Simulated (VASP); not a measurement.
Wanted: the native input for a VASP 6.6.1 run.

| Item | Value |
| --- | --- |
| Task | single point |
| Functional | PBE |
| Potentials or basis | VASP PAW PBE potentials, release 64 (Cl) |
| Cutoff | 520 eV |
| k mesh | 7 × 7 × 4 |
| Occupations | gaussian, width 0.013 eV |
| Spin | no spin polarisation |
| Dipole correction | no |
| Further INCAR settings | ALGO = Normal; EDIFF = 1e-06; NBANDS = 22 |

The structure of Cl lies in POSCAR:

```
Cl
1.0
    3.1450000000     -2.2500000000      0.0000000000
    3.1450000000      2.2500000000      0.0000000000
    0.0000000000      0.0000000000      8.2100000000
Cl
4
Direct
    0.3700000000      0.6300000000      0.4000000000
    0.1300000000      0.8700000000      0.9000000000
    0.6300000000      0.3700000000      0.6000000000
    0.8700000000      0.1300000000      0.1000000000
```

These files were run (other wordings do the same):

INCAR

```
PREC = Accurate
ENCUT = 520
EDIFF = 1E-6
ISMEAR = 0
SIGMA = 0.013000000000000001
LREAL = False
LASPH = True
NELM = 60
ALGO = Normal
ISIF = 2
LWAVE = False
LCHARG = False
GGA = PE
NBANDS = 22
```

KPOINTS

```
regular mesh
0
Gamma
  7 7 4
```

Potentials or basis: VASP PAW PBE potentials, release 64 (Cl).

Launch:

```console
$ cat potpaw_PBE.64/Cl/POTCAR > POTCAR
$ mpirun -np 1 vasp_std > vasp.out
```

It gave:

| Quantity | Value |
| --- | --- |
| Pressure | 0.3 GPa |
| Largest force | 0.175 eV/Å |
| Band gap on the k mesh | 2.54 eV (least direct gap 2.59 eV) |

Caveat: this functional lacks dispersion, which holds the molecules together, so the pressure and a relaxed volume are unreliable.

Run time: 110 s on 1 thread of Intel Xeon 8259CL (shared host), peak memory 0.26 GiB.
